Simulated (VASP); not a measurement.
SnO, 8 atoms in the cell. Symmetry: Cmc2_1, No. 36, orthorhombic system. The conventional cell has a = 5.000 Å, b = 5.720 Å, c = 11.120 Å, α = 90.00°, β = 90.00°, γ = 90.00°. Sn (site symmetry m) has 4 O at 2.15 to 2.53 Å within 2.8 Å. Within 2.6 Å of Sn (site symmetry m) lie 2 O at 1.99 Å. O (site symmetry 1) has 1 O at 1.80 Å and 2 Sn at 1.99 to 2.15 Å within 2.4 Å. 

- Program: VASP 6.6.1
- Task: single point
- Functional: PBE
- Potentials or basis: VASP PAW PBE potentials, release 64 (Sn_d, O)
- Cutoff: 520 eV
- k mesh: 8 × 8 × 4
- Occupations: gaussian, width 0.1 eV
- Spin: no spin polarisation
- Dipole correction: no
- Further INCAR settings: ALGO = Normal; EDIFF = 1e-06; NBANDS = 50

Potentials or basis: VASP PAW PBE potentials, release 64 (Sn_d, O).

Run with:

```bash
$ cat potpaw_PBE.64/Sn_d/POTCAR potpaw_PBE.64/O/POTCAR > POTCAR
$ mpirun -np 1 vasp_std > vasp.out
```

Hardware: 1 thread of Intel(R) Xeon(R) 6975P-C (Granite Rapids) (shared host).

Q: Estimate the wall time of this run.

A: It took 4 min on 1 thread of Intel(R) Xeon(R) 6975P-C (Granite Rapids), with other jobs on the host, peak memory 0.48 GiB. Counts: scf iterations 16, k points 63.
